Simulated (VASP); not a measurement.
Wanted: the native input for a VASP 6.6.1 run.

* Task: single point
* Functional: PBEsol
* Potentials or basis: VASP PAW PBE potentials, release 64 (Be, S)
* Cutoff: 600 eV
* k mesh: 9 × 9 × 9
* Occupations: gaussian, width 0.02 eV
* Spin: no spin polarisation
* Dipole correction: no
* Further INCAR settings: ALGO = Normal; EDIFF = 1e-06; NBANDS = 11

The structure of BeS lies in POSCAR:

```
BeS
1.0
    3.3713973126      0.0000000000      0.0000000000
   -1.6856986563      2.9197157189      0.0000000000
    1.6856986563     -0.9732385730      2.8425797931
Be S
1 1
Direct
    0.0000000000      0.0000000000      0.0000000000
    0.7500000000      0.2500000000      0.7500000000
```

The input as run:

INCAR

```
SYSTEM = BeS
ALGO     = Normal         ! electronic algorithm
EDIFF    = 1E-6           ! SCF threshold, eV
ENCUT    = 600            ! plane-wave cutoff, eV
GGA      = PS             ! functional
GGA_COMPAT= .False.      
ISIF     = 2              ! what is computed and relaxed
ISMEAR   = 0              ! smearing method
LASPH    = .True.         ! aspherical terms in the spheres
LCHARG   = .False.        ! write CHGCAR
LREAL    = .False.        ! projectors in reciprocal space
LWAVE    = .False.        ! write WAVECAR
NBANDS   = 11             ! bands
NELM     = 120            ! most SCF steps
PREC     = Accurate       ! precision mode
SIGMA    = 0.02           ! smearing width, eV
```

KPOINTS

```
k-points
0
Gamma
  9 9 9
  0 0 0
```

Potentials or basis: VASP PAW PBE potentials, release 64 (Be, S).

The run is started by

```console
$ cat potpaw_PBE.64/Be/POTCAR potpaw_PBE.64/S/POTCAR > POTCAR
$ mpirun -np 1 vasp_std > vasp.out
```

It gave:

The pressure is 1.5 GPa. The largest force is 0.170 eV/Å and the band gap on the k mesh is 2.92 eV, indirect (least direct gap 5.06 eV).

Caveat: the PAW data sets were made with another functional, which shifts forces and pressure a little.

Wall time 26 s on 1 thread of Intel(R) Xeon(R) Platinum 8375C CPU @ 2.90GHz (Ice Lake), on a shared host, peak memory 0.17 GiB.
